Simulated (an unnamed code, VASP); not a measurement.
## Two plane-wave programs on SiO2

```
CELL_PARAMETERS angstrom
4.21806 0.00000 0.00000
0.00000 4.21806 0.00000
0.00000 0.00000 2.25202
ATOMIC_POSITIONS crystal
Si 0.50000 0.50000 0.50000
Si 0.00000 0.00000 0.00000
O 0.69443 0.69443 0.00000
O 0.19443 0.80557 0.50000
O 0.30557 0.30557 0.00000
O 0.80557 0.19443 0.50000
```

Alike in both runs: task single point; functional LDA; k mesh 6 × 6 × 10; occupations gaussian, width 0.05 eV; no spin polarisation.

|  | VASP | unnamed code |
| --- | --- | --- |
| version | VASP 6.6.1 | unnamed code |
| potentials or method | VASP PAW LDA potentials, release 64 (Si, O_h), cutoff 910 eV | scalar-relativistic, plane waves, PAW |
| valence electrons in the cell | 32 | 32 |

```csv
,VASP,unnamed code,unnamed code less VASP
gap on the k mesh at the Fermi level (eV),7.87,7.87,+0.001
least direct gap on the mesh (eV),7.87,7.87,+0.001
rms of the force components (eV/Å),0.476,0.449,-0.0267
```

LDA's correlation is that of Perdew and Zunger in VASP and of Perdew and Wang (1992) in the unnamed code. Atom by atom the forces differ by 0.027 eV/Å (rms over components).

Noted on VASP's run: the cutoff is short for stress, so the pressure is rough.

How long it took:

|  | VASP | unnamed code |
| --- | --- | --- |
| wall time | not given | 4.2 s |
| run on | 1 core | 2 threads |
| processor | AMD EPYC 9R45 (Zen 5) | Arm Neoverse N1 |
| launch command | `mpirun -np 1 vasp_std > vasp.out` | `dft run input.yaml --threads 2 --pin off --max-ram 4096MiB --backend cpu --events-out ev --progress --plain --runs-dir out` |

Each time is that of a single run on a host shared with other jobs, which can slow it. A time includes anything else that the run computed. The unnamed code was a development build.
